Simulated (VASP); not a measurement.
# BN (F-43m) in VASP: notebook

Runs on BN. Level: LDA. Tasks: elastic constants.

All numbers are computed with VASP 6.6.1; they aren't measurements. Logs are shortened: lines on timing, memory, paths and dates and some standing lists are left out, and cuts for length are marked.

## Step 1: The cell of the first run

The structure is cubic, space group F-43m (No. 216). The conventional cell has a = 3.347 Å, b = 3.347 Å, c = 3.347 Å, α = 90.00°, β = 90.00°, γ = 90.00°. B (site symmetry -43m) has 4 N at 1.45 Å within 1.9 Å. Within 1.9 Å of N (site symmetry -43m) lie 4 B at 1.45 Å.

## Step 2: Elastic constants, LDA

Input file INCAR:

```
PREC = Accurate
ENCUT = 600
EDIFF = 1E-8
ISMEAR = 0
SIGMA = 0.01
LREAL = False
LASPH = True
NELM = 80
ALGO = Normal
ISIF = 3
LWAVE = False
LCHARG = False
NBANDS = 11
IBRION = 6
NFREE = 2
POTIM = 0.015
NSW = 1
```

Input file KPOINTS:

```
Automatic mesh
0
Gamma
  12 12 12
```

Input file POSCAR:

```
BN
1.0
    0.0000000000      1.6737000000      1.6737000000
    1.6737000000      0.0000000000      1.6737000000
    1.6737000000      1.6737000000      0.0000000000
B N
1 1
Direct
    0.0000000000      0.0000000000      0.0000000000
    0.2500000000      0.2500000000      0.2500000000
```

Potentials or basis: VASP PAW LDA potentials, release 64 (B, N).

The run is started by

```bash
> cat potpaw_LDA.64/B/POTCAR potpaw_LDA.64/N/POTCAR > POTCAR
> mpirun -np 1 vasp_std > vasp.out
```

OUTCAR:

```text
PREC = Accurate
   ENCUT = 600
   EDIFF = 1E-8
   ISMEAR = 0
   LREAL = False
   LASPH = True
   NELM = 80
   ISIF = 3
   IBRION = 6
   NFREE = 2
   POTIM = 0.015
   NSW = 1

 ion  position               nearest neighbor table
   1  0.000  0.000  0.000-   2 1.45   2 1.45   2 1.45   2 1.45
   2  0.250  0.250  0.250-   1 1.45   1 1.45   1 1.45   1 1.45

  LATTYP: Found a face centered cubic cell.
 ALAT       =     3.3474000000

  Lattice vectors:

 A1 = (   0.0000000000,   1.6737000000,   1.6737000000)
 A2 = (   1.6737000000,   0.0000000000,   1.6737000000)
 A3 = (   1.6737000000,   1.6737000000,   0.0000000000)

Analysis of symmetry for initial positions (statically):
=====================================================================
 Subroutine PRICEL returns:
 Original cell was already a primitive cell.

 Routine SETGRP: Setting up the symmetry group for a
 face centered cubic supercell.

 Subroutine GETGRP returns: Found 24 space group operations
 (whereof 24 operations were pure point group operations)
 out of a pool of 48 trial point group operations.

The static configuration has the point symmetry T_d .

Analysis of symmetry for dynamics (positions and initial velocities):
=====================================================================
 Subroutine PRICEL returns:
 Original cell was already a primitive cell.

 Routine SETGRP: Setting up the symmetry group for a
 face centered cubic supercell.

 Subroutine GETGRP returns: Found 24 space group operations
 (whereof 24 operations were pure point group operations)
 out of a pool of 48 trial point group operations.

The dynamic configuration has the point symmetry T_d .

 Subroutine INISYM returns: Found 24 space group operations
 (whereof 24 operations are pure point group operations),
 and found     1 'primitive' translations

----------------------------------------------------------------------------------------

                                     Primitive cell

  volume of cell :       9.3770

  direct lattice vectors                    reciprocal lattice vectors
     0.000000000  1.673700000  1.673700000    -0.298739320  0.298739320  0.298739320
     1.673700000  0.000000000  1.673700000     0.298739320 -0.298739320  0.298739320
     1.673700000  1.673700000  0.000000000     0.298739320  0.298739320 -0.298739320

  length of vectors
     2.366969239  2.366969239  2.366969239     0.517431681  0.517431681  0.517431681

  position of ions in fractional coordinates (direct lattice)
     0.000000000  0.000000000  0.000000000
     0.250000000  0.250000000  0.250000000

  ion indices of the primitive-cell ions
   primitive index   ion index
                 1           1
                 2           2

----------------------------------------------------------------------------------------

 KPOINTS: Automatic mesh

Automatic generation of k-mesh.
 Grid dimensions read from file:
 generate k-points for:   12   12   12

 Generating k-lattice:

  Cartesian coordinates                     Fractional coordinates (reciprocal lattice)
    -0.024894943  0.024894943  0.024894943     0.083333333  0.000000000  0.000000000
     0.024894943 -0.024894943  0.024894943     0.000000000  0.083333333  0.000000000
     0.024894943  0.024894943 -0.024894943     0.000000000  0.000000000  0.083333333

  Length of vectors
     0.043119307  0.043119307  0.043119307

  Shift w.r.t. Gamma in fractional coordinates (k-lattice)
     0.000000000  0.000000000  0.000000000

 Subroutine IBZKPT returns following result:
 ===========================================

 Found     72 irreducible k-points:

 Following reciprocal coordinates:
            Coordinates               Weight
  0.000000  0.000000  0.000000      1.000000
  0.083333  0.000000  0.000000      8.000000
  0.166667  0.000000  0.000000      8.000000
  0.250000  0.000000  0.000000      8.000000
  0.333333  0.000000  0.000000      8.000000
  0.416667  0.000000  0.000000      8.000000
[... 16 lines left out ...]
  0.500000  0.166667  0.000000     24.000000
 -0.416667  0.166667  0.000000     24.000000
 [... further k-points ...]
   k-points           NKPTS =     72   k-points in BZ     NKDIM =     72   number of bands    NBANDS=     11
   number of dos      NEDOS =    301   number of ions     NIONS =      2
[... 33 lines left out ...]
   IALGO  =     38    algorithm
   IMIX   =      4    mixing-type and parameters
     AMIX     =   0.40;   BMIX     =  1.00
     AMIX_MAG =   1.60;   BMIX_MAG =  1.00
  volume/ion in A,a.u.               =       4.69        31.64
  Fermi-wavevector in a.u.,A,eV,Ry     =   1.552687  2.934153 32.801422  2.410836
  Thomas-Fermi vector in A             =   2.657026
   LORBIT       =      0    0 simple, 1 ext, 2 COOP (PROOUT), +10 PAW based schemes
   GGA     = CA    functional components
   LHFCALC =     F    Hartree Fock is set to
   AEXX    =    0.0000 exact exchange contribution
   IVDW    =     0    specifies the selected vdW correction
   LEPSILON=     F    determine dielectric tensor
   LRPA    =     F    only Hartree local field effects (RPA)
 finite differences with symmetry
 non-spin polarized calculation
 Gauss-broadening in eV      SIGMA  =   0.01
  energy-cutoff  :      600.00
  volume of cell :        9.38
 maximum number of plane-waves:       331
   NGX =  9   NGY =  9   NGZ =  9

--------------------------------------- Ionic step        1  -------------------------------------------

 number of electron       7.9999999 magnetization

 Free energy of the ion-electron system (eV)
  ---------------------------------------------------
  ext. energy  EPLUGINS =         0.00000000
  ---------------------------------------------------
  free energy    TOTEN  =       -18.73911824 eV

  energy without entropy =      -18.73911824  energy(sigma->0) =      -18.73911824

------------------------ aborting loop because EDIFF is reached ----------------------------------------

  FORCE on cell =-STRESS in cart. coord.  units (eV):
  Direction    XX          YY          ZZ          XY          YZ          ZX
  --------------------------------------------------------------------------------------
  -------------------------------------------------------------------------------------
  Total        6.9290592      6.9290592      6.9290592     -0.0000000      0.0000000     -0.0000000
  in kB     1183.9190501   1183.9190501   1183.9190501     -0.0000000      0.0000000     -0.0000000
  external PRESSURE =    1183.9190501 kB  Pullay stress =       0.0000000 kB
[... 89 lines left out ...]
  FREE ENERGIE OF THE ION-ELECTRON SYSTEM (eV)
  ---------------------------------------------------
  free  energy   TOTEN  =       -18.6266121739 eV

  energy  without entropy=      -18.6266121739  energy(sigma->0) =      -18.62661217

[... ionic steps 4 to 14 ...]

--------------------------------------- Ionic step       15  -------------------------------------------

 number of electron       7.9999999 magnetization

------------------------ aborting loop because EDIFF is reached ----------------------------------------
[... 67 lines left out ...]
--------------------------------------- Ionic step       17  -------------------------------------------

 number of electron       8.0000000 magnetization

 Free energy of the ion-electron system (eV)
  ---------------------------------------------------
  ext. energy  EPLUGINS =         0.00000000
  ---------------------------------------------------
  free energy    TOTEN  =       -18.73447928 eV

  energy without entropy =      -18.73447928  energy(sigma->0) =      -18.73447928

 E-fermi :  10.8673     XC(G=0): -14.2509

 val. band max:       10.7245676624   @ k =   0.0000   0.0000   0.0000
 cond. band min:      15.1465346473   @ k =   0.5000   0.5000   0.0000
 fundamental gap:      4.4219669850
 Fermi energy:        10.8673261948

 k-point     1 :       0.0000    0.0000    0.0000
  band No.  band energies     occupation
      1     -12.3652      2.00000
      2      10.3910      2.00000
      3      10.5637      2.00000
      4      10.7246      2.00000
      5      20.2116      0.00000
      6      20.3335      0.00000
      7      20.4725      0.00000
      8      25.0091      0.00000
      9      39.6305      0.00000
     10      41.3562      0.00000
     11      41.3567      0.00000
[... 309 lines left out ...]
 k-point    24 :      -0.4167    0.1667    0.0000
  band No.  band energies     occupation
      1      -6.4917      2.00000
      2      -1.6305      2.00000
      3       5.6532      2.00000
      4       7.2987      2.00000
      5      20.7676      0.00000
      6      24.5422      0.00000
      7      25.8586      0.00000
      8      29.3111      0.00000
      9      34.3960      0.00000
     10      38.7026      0.00000
     11      42.1616      0.00000

 [... further k-points ...]
[... 5 lines left out ...]
  --------------------------------------------------------------------------------------
  -------------------------------------------------------------------------------------
  Total        6.9305335      6.9393425      6.9393425      0.0000000      0.2313758      0.0000000
  in kB     1184.1709613   1185.6760893   1185.6760893      0.0000000     39.5335377      0.0000000
  external PRESSURE =    1185.1743800 kB  Pullay stress =       0.0000000 kB
[... 17 lines left out ...]
  FREE ENERGIE OF THE ION-ELECTRON SYSTEM (eV)
  ---------------------------------------------------
  free  energy   TOTEN  =       -18.7344792840 eV

  energy  without entropy=      -18.7344792840  energy(sigma->0) =      -18.73447928

 INTERNAL STRAIN TENSORS FROM STRAINED CELLS
 ============================================

 INTERNAL STRAIN TENSOR FOR ION    1 for displacements in x,y,z  (eV/Angst):
          X           Y           Z          XY          YZ          ZX
  --------------------------------------------------------------------------------
  x    -0.00000     0.00000    -0.00000    -0.00000    15.42431     0.00000
  y    -0.00000     0.00000    -0.00000    -0.00000    -0.00000    15.42409
  z    -0.00000     0.00000    -0.00000    15.42167     0.00000    -0.00000

 INTERNAL STRAIN TENSORS FROM DISPLACED ATOMS
 ============================================

 INTERNAL STRAIN TENSOR FOR ION    1 for displacements in x,y,z  (eV/Angst):
          X           Y           Z          XY          YZ          ZX
  --------------------------------------------------------------------------------
  x     0.00000     0.00000     0.00000     0.00000    15.43058     0.00000
  y     0.00000    -0.00000     0.00000     0.00000     0.00000    15.43058
  z     0.00000     0.00000     0.00000    15.43058     0.00000     0.00000

 INTERNAL STRAIN TENSOR FOR ION    2 for displacements in x,y,z  (eV/Angst):
          X           Y           Z          XY          YZ          ZX
  --------------------------------------------------------------------------------
  x     0.00000    -0.00000    -0.00000     0.00000   -15.41770     0.00000
  y     0.00000     0.00000     0.00000     0.00000     0.00000   -15.41770
  z    -0.00000    -0.00000     0.00000   -15.41770     0.00000     0.00000

 Eigenvectors and eigenvalues of the dynamical matrix
 ----------------------------------------------------

   1 f  =   40.640012 THz   255.348726 2PiTHz 1355.604882 cm-1   168.073509 meV
             X         Y         Z           dx          dy          dz
      0.000000  0.000000  0.000000     0.000000    0.751207    0.000000
      0.836850  0.836850  0.836850     0.000000   -0.660067    0.000000
[... 21 lines left out ...]
   6 f/i=    0.001170 THz     0.007351 2PiTHz    0.039024 cm-1     0.004838 meV
             X         Y         Z           dx          dy          dz
      0.000000  0.000000  0.000000     0.000000    0.000000   -0.660067
      0.836850  0.836850  0.836850     0.000000    0.000000   -0.751207

--------------------------------------------------------------------------------------------------------

 ELASTIC MODULI CONTR FROM IONIC RELAXATION (kBar)
 Direction    XX          YY          ZZ          XY          YZ          ZX
 --------------------------------------------------------------------------------
 XX          -0.0000     -0.0000     -0.0000     -0.0000     -0.0000      0.0000
 YY          -0.0000     -0.0000     -0.0000     -0.0000     -0.0000      0.0000
 ZZ          -0.0000     -0.0000     -0.0000     -0.0000     -0.0000      0.0000
 XY          -0.0000     -0.0000     -0.0000   -986.0148      0.0000      0.0000
 YZ          -0.0000     -0.0000     -0.0000      0.0000   -986.0148      0.0000
 ZX           0.0000      0.0000      0.0000      0.0000      0.0000   -986.0148
 --------------------------------------------------------------------------------

 TOTAL ELASTIC MODULI (kBar)
 Direction    XX          YY          ZZ          XY          YZ          ZX
 --------------------------------------------------------------------------------
 XX       11691.5822   4211.5520   4211.5520      0.0000      0.0000      0.0000
 YY        4211.5520  11691.5822   4211.5520      0.0000     -0.0000     -0.0000
 ZZ        4211.5520   4211.5520  11691.5822     -0.0000     -0.0000      0.0000
 XY           0.0000      0.0000     -0.0000   6996.0062     -0.0000      0.0000
 YZ           0.0000     -0.0000     -0.0000     -0.0000   6996.0062      0.0000
 ZX           0.0000     -0.0000      0.0000      0.0000      0.0000   6996.0062
 --------------------------------------------------------------------------------
```

Wall time 2.6 min (1 thread of Intel Xeon 6975P-C (Granite Rapids), shared host); peak memory 0.21 GiB.

Results:

| Item | Value |
| --- | --- |
| Elastic constants C11, C12, C44 | 1288, 540, 700 GPa |
| Voigt bulk modulus | 789 GPa |
| Highest phonon frequency at Γ, LO-TO splitting left out | 1356 cm⁻¹ |

Phonon frequencies in cm⁻¹ (negative: imaginary):
```
              q point           frequencies
(0.000, 0.000, 0.000)  0 0 0 1356 1356 1356
```

Elastic tensor in Voigt notation (GPa, in the Cartesian axes of the cell as first typed):
```
1288  540  540    0    0    0
 540 1288  540    0    0    0
 540  540 1288    0    0    0
   0    0    0  700    0    0
   0    0    0    0  700    0
   0    0    0    0    0  700
```

Clamped-ion elastic tensor (GPa):
```
1288  540  540    0    0    0
 540 1288  540    0    0    0
 540  540 1288    0    0    0
   0    0    0  798    0    0
   0    0    0    0  798    0
   0    0    0    0    0  798
```

Note on the elastic constants: the cell is under a pressure of 118 GPa, the mean of the first three numbers on the first "in kB" line of OUTCAR. VASP's IBRION = 6 tables leave the pressure out of the nine constants of the upper-left block (C11, C12, …, C33). This is a convention, and it matters only for a stressed cell: the moduli and the test of stability need the slopes of stress against strain, which include it. So 118 GPa was added to those nine, and the others, such as C44, are unchanged. That makes C11 1288 GPa in place of 1169, and the Voigt bulk modulus 789 GPa in place of 670. The table in the OUTCAR excerpt is as VASP printed it.

Caveat: the cell is under stress, which shifts elastic constants.

## Step 3: Elastic constants, LDA

This run uses another cell than the first one, of 5.88 Å³/atom, 1.255 times its volume.

Input file INCAR:

```
SYSTEM = BN
ALGO = Normal
EDIFF = 1E-8
ENCUT = 600
GGA = CA
IBRION = 6
ISIF = 3
ISMEAR = 0
LASPH = .TRUE.
LCHARG = .FALSE.
LREAL = .FALSE.
LWAVE = .FALSE.
NELM = 80
NFREE = 2
NSW = 1
POTIM = 0.015
PREC = Accurate
SIGMA = 0.01
```

Input file KPOINTS:

```
k-points
0
G
  12 12 12
  0 0 0
```

Input file POSCAR:

```
BN
1.0
    0.0000000000      1.8053000000      1.8053000000
    1.8053000000      0.0000000000      1.8053000000
    1.8053000000      1.8053000000      0.0000000000
B N
1 1
Direct
    0.0000000000      0.0000000000      0.0000000000
    0.2500000000      0.2500000000      0.2500000000
```

Potentials or basis: VASP PAW LDA potentials, release 64 (B, N).

The run is started by

```bash
> cat potpaw_LDA.64/B/POTCAR potpaw_LDA.64/N/POTCAR > POTCAR
> mpirun -np 1 vasp_std > vasp.out
```

Wall time 2.1 min (1 thread of Intel Xeon 6975P-C (Granite Rapids), shared host); peak memory 0.23 GiB.

The run converged. Its results:

```yaml
Elastic_constants_C11_C12_C44: 779, 163, 449 GPa
Voigt_bulk_modulus: 368 GPa
Highest_phonon_frequency_at_Γ_LO-TO_splitting_left_out: 1038 cm⁻¹
```

Phonon frequencies in cm⁻¹ (negative: imaginary):
```
              q point           frequencies
(0.000, 0.000, 0.000)  0 0 0 1038 1038 1038
```

Elastic tensor in Voigt notation (GPa, in the Cartesian axes of the cell as first typed):
```
779 163 163   0   0   0
163 779 163   0   0   0
163 163 779   0   0   0
  0   0   0 449   0   0
  0   0   0   0 449   0
  0   0   0   0   0 449
```

Clamped-ion elastic tensor (GPa):
```
779 163 163   0   0   0
163 779 163   0   0   0
163 163 779   0   0   0
  0   0   0 451   0   0
  0   0   0   0 451   0
  0   0   0   0   0 451
```

Note on the elastic constants: here the cell is under a tension of 9.0 GPa (a pressure of −9.0 GPa), so 9.0 GPa was taken from the nine constants of the upper-left block (C11, C12, …, C33). That makes C11 779 GPa in place of 788, and the Voigt bulk modulus 368 GPa in place of 377.

Caveat: the cell is under stress, which shifts elastic constants.
